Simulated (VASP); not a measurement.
Here is a VASP 6.6.1 calculation.

The input INCAR:

```
SYSTEM = Hf
PREC = Accurate ; ENCUT = 500
EDIFF = 1E-6 ; ISMEAR = 1
SIGMA = 0.005 ; LREAL = .False.
LASPH = .True. ; NELM = 120
ALGO = Normal ; ISIF = 2
LWAVE = .False. ; LCHARG = .False.
GGA = PE ; NBANDS = 11
GGA_COMPAT = .False.
```

File KPOINTS:

```
Automatic mesh
0
Gamma
  16 16 15
  0 0 0
```

File POSCAR:

```
Hf
1.0
    2.5309716894      0.0000000000      0.0000000000
   -1.2654858447      2.1918857792      0.0000000000
    0.0000000000      0.0000000000      2.4426525540
Hf
1
Direct
    0.0000000000      0.0000000000      0.0000000000
```

Potentials or basis: VASP PAW PBE potentials, release 64 (Hf_pv).

The run is started by

```sh
$ cat potpaw_PBE.64/Hf_pv/POTCAR > POTCAR
$ mpirun -np 1 vasp_std > vasp.out
```

**Question.** Predict the pressure.

**Answer.** 129.8 GPa.

**Question.** What does it give for the band gap on the k mesh?

**Answer.** Zero (bands 5 and 6 overlap by 2.47 eV).

Stress tensor (GPa, compression positive):
```
130.55   0.00   0.00
  0.00 130.55   0.00
  0.00   0.00 128.19
```

Caveat: the cell stands under pressure; spin-orbit coupling is left out, which moves the levels of the heavy elements.

Time and hardware: the PBE single point behind this took 16 s of wall time on one MPI rank of Intel Xeon Platinum 8259CL (Skylake/Cascade Lake). The host was shared with other jobs, which can slow a run.
